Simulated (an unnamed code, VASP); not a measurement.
**MoS2: VASP beside the unnamed code**

```
CELL_PARAMETERS angstrom
3.19204 0.00000 0.00000
-1.59602 2.76439 0.00000
0.00000 0.00000 6.88365
ATOMIC_POSITIONS crystal
Mo 0.00000 0.00000 0.00000
S 0.33333 0.66667 0.23024
S 0.66667 0.33333 0.76976
```

Alike in both runs: functional PBE; k mesh 11 × 11 × 6; occupations fermi-dirac, width 0.03 eV; no spin polarisation.

The unnamed code relaxed the structure, and its values are those at the end. VASP's run is a single point on that final structure, the one shown.

```csv
,VASP,unnamed code
version,VASP 6.6.1,unnamed code
potentials or method,"VASP PAW PBE potentials, release 64 (Mo_sv, S)","PAW with the unnamed code's default frozen-core files, scalar-relativistic"
plane-wave cutoff (eV),520,420
valence electrons in the cell,26,26
```

|  | VASP | unnamed code | unnamed code less VASP |
| --- | --- | --- | --- |
| pressure (GPa) | -0.1 | 0.0 | +0.09 |
| rms of the force components (eV/Å) | 0.003 | 0.000 | -0.0030 |

Run times:

- unnamed code: 56 s of wall time on 1 thread of an Intel Xeon Platinum 8259CL (Skylake/Cascade Lake), started by `dft run input.yaml --threads 1 --pin off --max-ram 3072MiB --backend cpu --events-out ev --progress --plain --runs-dir out`.

Each run was timed once on a shared host, so it is rough. The unnamed code's time covers its whole relaxation, of 14 steps. The unnamed code was a development build. These times show the scale of the cost.
